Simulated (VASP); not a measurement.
Wanted: the native input for a VASP 6.6.1 run.

```
Task                   : relaxation of shape and atoms at fixed volume
Functional             : PBE
Potentials or basis    : VASP PAW PBE potentials, release 64 (Ac, Se)
Cutoff                 : 600 eV
k mesh                 : 10 × 10 × 4
Occupations            : gaussian, width 0.05 eV
Spin                   : no spin polarisation
Dipole correction      : no
Further INCAR settings : ALGO = Normal; EDIFF = 1e-07; IBRION = 2; EDIFFG = -0.01; NSW = 60; ISIF = 4
```

The structure of AcSe lies in POSCAR:

```
AcSe
1.0
    4.1786326071      0.0000000000      0.0000000000
   -2.0893163036      3.6188019908      0.0000000000
    0.0000000000      0.0000000000      8.4755691050
Ac Se
2 2
Direct
    0.0000000000      0.0000000000      0.0000000000
    0.0000000000      0.0000000000      0.5000000000
    0.3333333333      0.6666666667      0.2500000000
    0.6666666667      0.3333333333      0.7500000000
```

These files were run (other wordings do the same):

INCAR

```
PREC = Accurate
ENCUT = 600
EDIFF = 1E-7
ISMEAR = 0
SIGMA = 0.05
LREAL = F
LASPH = T
NELM = 100
ALGO = Normal
ISIF = 4
LWAVE = F
LCHARG = F
GGA = PE
IBRION = 2
NSW = 60
EDIFFG = -0.01
```

KPOINTS

```
Automatic mesh
0
Gamma
  10 10 4
```

Potentials or basis: VASP PAW PBE potentials, release 64 (Ac, Se).

Launch:

```bash
$ cat potpaw_PBE.64/Ac/POTCAR potpaw_PBE.64/Se/POTCAR > POTCAR
$ mpirun -np 1 vasp_std > vasp.out
```

It gave:

- Energy gained by relaxing: 9.3 meV/atom
- Ionic steps: 5
- Pressure after relaxing: 0.5 GPa
- Band gap on the k mesh: zero (bands 17 and 18 overlap by 0.92 eV)

Caveat: spin-orbit coupling is left out, which moves the levels of the heavy elements.

Wall time 10 min on 1 thread of Intel(R) Xeon(R) Platinum 8259CL CPU @ 2.50GHz (Skylake/Cascade Lake), with other jobs on the host, peak memory 0.4 GiB.
